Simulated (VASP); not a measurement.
Wanted: the native input for a VASP 6.6.1 run.

```
Task                   : relaxation of cell and atoms
Functional             : PBEsol
Potentials or basis    : VASP PAW PBE potentials, release 64 (Ta_pv)
Cutoff                 : 500 eV
k mesh                 : 11 × 11 × 11
Occupations            : fermi-dirac, width 0.1 eV
Spin                   : no spin polarisation
Dipole correction      : no
Further INCAR settings : ALGO = Normal; EDIFF = 1e-07; IBRION = 2; EDIFFG = -0.02; NSW = 80; ISIF = 3
```

The structure of Ta lies in POSCAR:

```
Ta
1.0
   -1.6512800000      1.6512800000      1.6512800000
    1.6512800000     -1.6512800000      1.6512800000
    1.6512800000      1.6512800000     -1.6512800000
Ta
1
Direct
    0.0000000000      0.0000000000      0.0000000000
```

These files were run (other wordings do the same):

INCAR

```
SYSTEM = Ta
ALGO = Normal ; EDIFF = 1E-7
EDIFFG = -0.02 ; ENCUT = 500
GGA = PS ; GGA_COMPAT = .False.
IBRION = 2 ; ISIF = 3
ISMEAR = -1 ; LASPH = .True.
LCHARG = .False. ; LREAL = .False.
LWAVE = .False. ; NELM = 120
NELMIN = 4 ; NSW = 80
PREC = Accurate ; SIGMA = 0.1
```

KPOINTS

```
k-points
0
Gamma
  11 11 11
  0 0 0
```

Potentials or basis: VASP PAW PBE potentials, release 64 (Ta_pv).

Run with:

```console
$ cat potpaw_PBE.64/Ta_pv/POTCAR > POTCAR
$ mpirun -np 1 vasp_std > vasp.out
```

It gave:

The relaxed volume is 17.68 Å³/atom and the relaxed cell is a = 2.842 Å, b = 2.842 Å, c = 2.842 Å, α = 109.47°, β = 109.47°, γ = 109.47°. The space group after relaxing (to 0.1 Å) is Im-3m (No. 229) and the energy gained by relaxing is 4.1 meV/atom. The ionic steps are 3 and the pressure after relaxing is -0.1 GPa. The band gap on the k mesh is zero (an odd number of electrons rules out a gap without spin polarisation).

Caveat: the PAW data sets were made with another functional, which shifts forces and pressure a little; spin-orbit coupling is left out, which moves the levels of the heavy elements.

It took 25 s on 1 thread of Intel(R) Xeon(R) Processor (Emerald Rapids) (shared host), peak memory 0.15 GiB.
